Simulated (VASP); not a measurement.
Here is a VASP 6.6.1 calculation.

The input INCAR:

```
ALGO = Normal
EDIFF = 1E-6
ENCUT = 500
GGA = CA
GGA_COMPAT = False
ISIF = 2
ISMEAR = 0
LASPH = True
LCHARG = True
LELF = True
LREAL = False
LVHAR = True
LWAVE = False
NBANDS = 16
NELM = 120
PREC = Accurate
SIGMA = 0.1
```

File KPOINTS:

```
k-points
0
Gamma
  12 12 12
```

File POSCAR:

```
InAs
1.0
    0.0000000000      3.0129536360      3.0129536360
    3.0129536360      0.0000000000      3.0129536360
    3.0129536360      3.0129536360      0.0000000000
In As
1 1
Direct
    0.0000000000      0.0000000000      0.0000000000
    0.2500000000      0.2500000000      0.2500000000
```

Potentials or basis: VASP PAW LDA potentials, release 64 (In_d, As).

Launch:

```console
$ cat potpaw_LDA.64/In_d/POTCAR potpaw_LDA.64/As/POTCAR > POTCAR
$ mpirun -np 1 vasp_std > vasp.out
```

(1) Estimate the band gap on the k mesh.

(2) Predict the pressure.

Answers

(1) zero (filled and empty bands touch).

(2) 0.1 GPa.

Caveat: semilocal functionals underestimate gaps, and a narrow one can read as zero; spin-orbit coupling is left out, which moves the levels of the heavy elements.

The LDA single point behind this (2 atoms in its input) took 38 s of wall time on one MPI rank of Intel Xeon (Emerald Rapids). The host was shared, so the time is rough.
